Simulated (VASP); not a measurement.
# AlRu (Pm-3m) in VASP: a series of runs

Aim: see how the results for AlRu move with the level of theory and the settings. Levels: PBE+D4, PBE0. Tasks: relaxation of cell and atoms, single point.

Program: VASP 6.6.1. These are calculated values, not measurements. Logs are shortened: lines on timing, memory, paths and dates and some standing lists are left out, and cuts for length are marked.

## (1) The cell of the first run

The structure is cubic, space group Pm-3m (No. 221). Conventional cell: a = 2.992 Å, b = 2.992 Å, c = 2.992 Å, α = 90.00°, β = 90.00°, γ = 90.00°. Within 3.4 Å of Ru (site symmetry m-3m) lie 8 Al at 2.59 Å and 6 Ru at 2.99 Å. Within 3.4 Å of Al (site symmetry m-3m) lie 8 Ru at 2.59 Å and 6 Al at 2.99 Å.

## (2) Relaxation of cell and atoms, PBE+D4

Contents of INCAR:

```
SYSTEM = AlRu
  PREC = Accurate
  ENCUT = 500
  EDIFF = 1E-7
  ISMEAR = -1
  SIGMA = 0.05
  LREAL = .False.
  LASPH = .True.
  NELM = 120
  ALGO = Normal
  ISIF = 3
  LWAVE = .False.
  LCHARG = .False.
  GGA = PE
  IVDW = 13
  IBRION = 2
  NSW = 60
  EDIFFG = -0.01
  GGA_COMPAT = .False.
  NELMIN = 4
```

Contents of KPOINTS:

```
regular mesh
0
Gamma
  9 9 9
  0 0 0
```

Contents of POSCAR:

```
AlRu
1.0
    2.9916000000      0.0000000000      0.0000000000
    0.0000000000      2.9916000000      0.0000000000
    0.0000000000      0.0000000000      2.9916000000
Ru Al
1 1
Direct
    0.5000000000      0.5000000000      0.5000000000
    0.0000000000      0.0000000000      0.0000000000
```

Potentials or basis: VASP PAW PBE potentials, release 64 (Ru_pv, Al).

On the command line:

```console
> cat potpaw_PBE.64/Ru_pv/POTCAR potpaw_PBE.64/Al/POTCAR > POTCAR
> mpirun -np 1 vasp_std > vasp.out
```

OUTCAR:

```text
SYSTEM = AlRu
   PREC = Accurate
   ENCUT = 500
   EDIFF = 1E-7
   ISMEAR = -1
   LREAL = .False.
   LASPH = .True.
   NELM = 120
   ISIF = 3
   GGA = PE
   IVDW = 13
   IBRION = 2
   NSW = 60
   EDIFFG = -0.01
   NELMIN = 4

 ion  position               nearest neighbor table
   1  0.500  0.500  0.500-   2 2.59   2 2.59   2 2.59   2 2.59   2 2.59   2 2.59   2 2.59   2 2.59

   2  0.000  0.000  0.000-   1 2.59   1 2.59   1 2.59   1 2.59   1 2.59   1 2.59   1 2.59   1 2.59

  LATTYP: Found a simple cubic cell.
 ALAT       =     2.9916000000

  Lattice vectors:

 A1 = (   2.9916000000,   0.0000000000,   0.0000000000)
 A2 = (   0.0000000000,   2.9916000000,   0.0000000000)
 A3 = (   0.0000000000,   0.0000000000,   2.9916000000)

Analysis of symmetry for initial positions (statically):
=====================================================================
 Subroutine PRICEL returns:
 Original cell was already a primitive cell.

 Routine SETGRP: Setting up the symmetry group for a
 simple cubic supercell.

 Subroutine GETGRP returns: Found 48 space group operations
 (whereof 48 operations were pure point group operations)
 out of a pool of 48 trial point group operations.

The static configuration has the point symmetry O_h .

Analysis of symmetry for dynamics (positions and initial velocities):
=====================================================================
 Subroutine PRICEL returns:
 Original cell was already a primitive cell.

 Routine SETGRP: Setting up the symmetry group for a
 simple cubic supercell.

 Subroutine GETGRP returns: Found 48 space group operations
 (whereof 48 operations were pure point group operations)
 out of a pool of 48 trial point group operations.

The dynamic configuration has the point symmetry O_h .

 Subroutine INISYM returns: Found 48 space group operations
 (whereof 48 operations are pure point group operations),
 and found     1 'primitive' translations

----------------------------------------------------------------------------------------

                                     Primitive cell

  volume of cell :      26.7738

  direct lattice vectors                    reciprocal lattice vectors
     2.991600000  0.000000000  0.000000000     0.334269287  0.000000000  0.000000000
     0.000000000  2.991600000  0.000000000     0.000000000  0.334269287  0.000000000
     0.000000000  0.000000000  2.991600000     0.000000000  0.000000000  0.334269287

  length of vectors
     2.991600000  2.991600000  2.991600000     0.334269287  0.334269287  0.334269287

  position of ions in fractional coordinates (direct lattice)
     0.500000000  0.500000000  0.500000000
     0.000000000  0.000000000  0.000000000

  ion indices of the primitive-cell ions
   primitive index   ion index
                 1           1
                 2           2

----------------------------------------------------------------------------------------

 KPOINTS: regular mesh

Automatic generation of k-mesh.
 Grid dimensions read from file:
 generate k-points for:    9    9    9

 Generating k-lattice:

  Cartesian coordinates                     Fractional coordinates (reciprocal lattice)
     0.037141032  0.000000000  0.000000000     0.111111111  0.000000000  0.000000000
     0.000000000  0.037141032  0.000000000     0.000000000  0.111111111  0.000000000
     0.000000000  0.000000000  0.037141032     0.000000000  0.000000000  0.111111111

  Length of vectors
     0.037141032  0.037141032  0.037141032

  Shift w.r.t. Gamma in fractional coordinates (k-lattice)
     0.000000000  0.000000000  0.000000000

 Subroutine IBZKPT returns following result:
 ===========================================

 Found     35 irreducible k-points:

 Following reciprocal coordinates:
            Coordinates               Weight
  0.000000  0.000000  0.000000      1.000000
  0.111111  0.000000  0.000000      6.000000
  0.222222  0.000000  0.000000      6.000000
  0.333333  0.000000  0.000000      6.000000
  0.444444  0.000000  0.000000      6.000000
  0.111111  0.111111  0.000000     12.000000
[... 16 lines left out ...]
  0.333333  0.333333  0.111111     24.000000
  0.444444  0.333333  0.111111     48.000000
 [... further k-points ...]
   k-points           NKPTS =     35   k-points in BZ     NKDIM =     35   number of bands    NBANDS=     12
   number of dos      NEDOS =    301   number of ions     NIONS =      2
   total plane-waves  NPLWV =  13824
   dimension x,y,z NGX =    24 NGY =   24 NGZ =   24
   dimension x,y,z NGXF=    48 NGYF=   48 NGZF=   48
   ions per type =               1   1
   NGX,Y,Z   is equivalent  to a cutoff of  13.34, 13.34, 13.34 a.u.
   NGXF,Y,Z  is equivalent  to a cutoff of  26.67, 26.67, 26.67 a.u.
 SYSTEM =  AlRu
   PREC   = accura    normal or accurate (medium, high low for compatibility)
   ISTART =      0    job   : 0-new  1-cont  2-samecut
   ICHARG =      2    charge: 1-file 2-atom 10-const
   ISPIN  =      1    spin polarized calculation?
   LNONCOLLINEAR =      F non collinear calculations
   LSORBIT =      F    spin-orbit coupling
   LASPH  =      T    aspherical Exc in radial PAW
   ENCUT  =  500.0 eV  36.75 Ry    6.06 a.u.   5.45  5.45  5.45*2*pi/ulx,y,z
   NELM   =    120;   NELMIN=  4; NELMDL= -5     # of ELM steps
   EDIFF  = 0.1E-06   stopping-criterion for ELM
   LREAL  =      F    real-space projection
   EDIFFG = -.1E-01   stopping-criterion for IOM
   NSW    =     60    number of steps for IOM
   IBRION =      2    ionic relax: 0-MD 1-quasi-New 2-CG
   NFREE  =      1    steps in history (QN), initial steepest desc. (CG)
   ISIF   =      3    stress and relaxation
   ISYM   =      2    0-nonsym 1-usesym 2-fastsym
   POTIM  = 0.5000    time-step for ionic-motion
   TEBEG  =    0.0;   TEEND  =   0.0 temperature during run
   PSTRESS=    0.0 pullay stress
   NELECT =      17.0000    total number of electrons
   NUPDOWN=      -1.0000    fix difference up-down
   EMIN   =  10.00;   EMAX   =-10.00  energy-range for DOS
   EFERMI =   0.00;   METHOD = LEGACY
   ISMEAR =    -1;   SIGMA  =   0.05  broadening in eV -4-tet -1-fermi 0-gaus
   EFERMI_NEDOS =   21; number of points for ismear=-14 and -15
   IALGO  =     38    algorithm
   IMIX   =      4    mixing-type and parameters
     AMIX     =   0.40;   BMIX     =  1.00
     AMIX_MAG =   1.60;   BMIX_MAG =  1.00
  volume/ion in A,a.u.               =      13.39        90.34
  Fermi-wavevector in a.u.,A,eV,Ry     =   1.407087  2.659009 26.938090  1.979894
  Thomas-Fermi vector in A             =   2.529382
   LORBIT       =      0    0 simple, 1 ext, 2 COOP (PROOUT), +10 PAW based schemes
   GGA     = PE    functional components
   LHFCALC =     F    Hartree Fock is set to
   AEXX    =    0.0000 exact exchange contribution
   IVDW    =    13    specifies the selected vdW correction
   LEPSILON=     F    determine dielectric tensor
   LRPA    =     F    only Hartree local field effects (RPA)
 conjugate gradient relaxation of ions
 non-spin polarized calculation
  energy-cutoff  :      500.00
  volume of cell :       26.77
 maximum number of plane-waves:       697
 NGX is ok and might be reduce to    24

--------------------------------------- Ionic step        1  -------------------------------------------

 number of electron      16.9999995 magnetization

 Free energy of the ion-electron system (eV)
  ---------------------------------------------------
  ext. energy  EPLUGINS =         0.00000000
  ---------------------------------------------------
  free energy    TOTEN  =       -14.26024095 eV

  energy without entropy =      -14.24483816  energy(sigma->0) =      -14.25253955

------------------------ aborting loop because EDIFF is reached ----------------------------------------

  DFT-D4 for vdW energy calculation

  Edisp (eV):   -0.94726

  FORCE on cell =-STRESS in cart. coord.  units (eV):
  Direction    XX          YY          ZZ          XY          YZ          ZX
  --------------------------------------------------------------------------------------
  -------------------------------------------------------------------------------------
  Total      -0.48723    -0.48723    -0.48723    -0.00000    -0.00000    -0.00000
  in kB     -29.15631   -29.15631   -29.15631    -0.00000    -0.00000    -0.00000
  external pressure =      -29.16 kB  Pullay stress =        0.00 kB
[... 61 lines left out ...]
  energy  without entropy=      -15.1876479128  energy(sigma->0) =      -15.19499017

--------------------------------------- Ionic step        3  -------------------------------------------

 number of electron      16.9999995 magnetization

 Free energy of the ion-electron system (eV)
  ---------------------------------------------------
  ext. energy  EPLUGINS =         0.00000000
  ---------------------------------------------------
  free energy    TOTEN  =       -14.25105509 eV

  energy without entropy =      -14.23594071  energy(sigma->0) =      -14.24349790

 E-fermi :  10.8287     XC(G=0): -12.6394

 val. band max:       10.8277946432   @ k =   0.4444   0.1111   0.1111
 cond. band min:      10.8973928038   @ k =   0.1111   0.1111   0.0000
 fundamental gap:      0.0695981606
 Fermi energy:        10.8286659428

 k-point     1 :       0.0000    0.0000    0.0000
  band No.  band energies     occupation
      1     -30.8863      2.00000
      2     -30.8863      2.00000
      3     -30.8863      2.00000
      4       1.1571      2.00000
      5       7.2638      2.00000
      6       7.2638      2.00000
      7      11.0734      0.01485
      8      11.0734      0.01485
      9      11.0734      0.01485
     10      17.0570      0.00000
     11      17.0570      0.00000
     12      17.0570      0.00000
[... 331 lines left out ...]
 k-point    24 :       0.4444    0.3333    0.1111
  band No.  band energies     occupation
      1     -31.0757      2.00000
      2     -31.0240      2.00000
      3     -30.8783      2.00000
      4       5.0093      2.00000
      5       7.0992      2.00000
      6       8.3494      2.00000
      7       8.9623      2.00000
      8      10.1646      2.00000
      9      10.6021      1.97870
     10      13.1803      0.00000
     11      17.0841      0.00000
     12      18.2102      0.00000

 [... further k-points ...]

------------------------ aborting loop because EDIFF is reached ----------------------------------------

  DFT-D4 for vdW energy calculation

  Edisp (eV):   -0.95986

  FORCE on cell =-STRESS in cart. coord.  units (eV):
  Direction    XX          YY          ZZ          XY          YZ          ZX
  --------------------------------------------------------------------------------------
  -------------------------------------------------------------------------------------
  Total      -0.00063    -0.00063    -0.00063     0.00000    -0.00000     0.00000
  in kB      -0.03814    -0.03814    -0.03814     0.00000    -0.00000     0.00000
  external pressure =       -0.04 kB  Pullay stress =        0.00 kB
[... 17 lines left out ...]
  FREE ENERGIE OF THE ION-ELECTRON SYSTEM (eV)
  ---------------------------------------------------
  free  energy   TOTEN  =       -15.2109150844 eV

  energy  without entropy=      -15.1958007065  energy(sigma->0) =      -15.20335790

 reached required accuracy - stopping structural energy minimisation
```

Run time: 22 s. Hardware: 1 thread of Intel Xeon 8259CL, shared host; peak memory 0.15 GiB.

Results:

| Item | Value |
| --- | --- |
| Free energy | -15.2109 eV |
| Relaxed volume | 13.20 Å³/atom |
| Relaxed cell | a = 2.978 Å, b = 2.978 Å, c = 2.978 Å, α = 90.00°, β = 90.00°, γ = 90.00° |
| Space group after relaxing (to 0.1 Å) | Pm-3m (No. 221) |
| Energy gained by relaxing | 1.7 meV/atom |
| Ionic steps | 3 |
| Pressure after relaxing | 0.0 GPa |
| Band gap on the k mesh | zero (an odd number of electrons rules out a gap without spin polarisation) |
| Dispersion energy per atom | -0.480 eV |

The path:
```
step  energy change (eV)  largest force (eV/Å)  pressure (GPa)  volume (Å³)
   1              0.0000                0.0000           -2.92        26.77
   2              0.0052                0.0000            4.97        25.84
   3             -0.0034                0.0000            0.00        26.41
```

Final structure:
```
Ru Al
1.0
     2.97790    0.00000    0.00000
     0.00000    2.97790    0.00000
     0.00000    0.00000    2.97790
Ru Al
1 1
Direct
  0.50000 0.50000 0.50000
  0.00000 0.00000 0.00000
```

Levels at points of the mesh, in eV from the Fermi level:
```
           k point  band 5  band 6  band 7  band 8  band 9  band 10  band 11  band 12
(0.00, 0.00, 0.00)   -3.56   -3.56    0.24    0.24    0.24     6.23     6.23     6.23
```

## (3) Single point, PBE0

This run uses another cell than the first one, of 13.12 Å³/atom.

Contents of POSCAR:

```
AlRu
1.0
    2.9715215427      0.0000000000      0.0000000000
    0.0000000000      2.9715215427      0.0000000000
    0.0000000000      0.0000000000      2.9715215427
Ru Al
1 1
Direct
    0.5000000000      0.5000000000      0.5000000000
    0.0000000000      0.0000000000      0.0000000000
```

Contents of INCAR.step1:

```
SYSTEM = AlRu
PREC     = Accurate       ! precision mode
ENCUT    = 520            ! plane-wave cutoff, eV
EDIFF    = 1E-5           ! SCF threshold, eV
ISMEAR   = -1             ! smearing method
SIGMA    = 0.05           ! smearing width, eV
LREAL    = .False.        ! projectors in reciprocal space
LASPH    = .True.         ! aspherical terms in the spheres
NELM     = 100            ! most SCF steps
ALGO     = Normal         ! electronic algorithm
ISIF     = 2              ! what is computed and relaxed
LWAVE    = .True.         ! write WAVECAR
LCHARG   = .False.        ! write CHGCAR
GGA      = PE             ! functional
NBANDS   = 16             ! bands
```

Contents of INCAR.step2:

```
SYSTEM = AlRu
PREC     = Accurate       ! precision mode
ENCUT    = 520            ! plane-wave cutoff, eV
EDIFF    = 1E-7           ! SCF threshold, eV
ISMEAR   = -1             ! smearing method
SIGMA    = 0.05           ! smearing width, eV
LREAL    = .False.        ! projectors in reciprocal space
LASPH    = .True.         ! aspherical terms in the spheres
NELM     = 100            ! most SCF steps
ALGO     = Normal         ! electronic algorithm
ISIF     = 2              ! what is computed and relaxed
LWAVE    = .False.        ! write WAVECAR
LCHARG   = .False.        ! write CHGCAR
GGA      = PE             ! functional
LHFCALC  = .True.         ! exact exchange
AEXX     = 0.25           ! exact-exchange fraction
PRECFOCK = Normal       
ISTART   = 1            
NBANDS   = 16             ! bands
```

Contents of KPOINTS:

```
regular mesh
0
Gamma
  6 6 6
  0 0 0
```

Potentials or basis: VASP PAW PBE potentials, release 64 (Ru_pv, Al).

On the command line:

```console
> cat potpaw_PBE.64/Ru_pv/POTCAR potpaw_PBE.64/Al/POTCAR > POTCAR
> cp INCAR.step1 INCAR
> mpirun -np 1 vasp_std > vasp.out
> cp INCAR.step2 INCAR
> mpirun -np 1 vasp_std > vasp.out
```

Run time: 83 min. Hardware: 1 thread of Intel Xeon 8259CL, shared host; peak memory 0.16 GiB.

It converged, with:

```
Free energy            : -17.8852 eV
Pressure               : 0.0 GPa
Band gap on the k mesh : zero (an odd number of electrons rules out a gap without spin polarisation)
```

Levels at points of the mesh, in eV from the Fermi level:
| k point | band 6 | band 7 | band 8 | band 9 | band 10 | band 11 |
| --- | --- | --- | --- | --- | --- | --- |
| (0.00, 0.00, 0.00) | -4.32 | 0.44 | 0.44 | 0.44 | 7.66 | 7.66 |
| (0.50, 0.00, 0.00) | -3.40 | -2.28 | -2.28 | 0.87 | 3.85 | 8.96 |
| (0.50, 0.50, 0.00) | -1.69 | -1.69 | -1.55 | -1.55 | 2.87 | 7.22 |
| (0.50, 0.50, 0.50) | -5.69 | 2.96 | 2.96 | 4.03 | 5.49 | 5.49 |

Caveat: the PAW data sets were made with another functional, which shifts forces and pressure a little.

The gap in the log of VASP goes by the Fermi energy; the results here count the filled bands.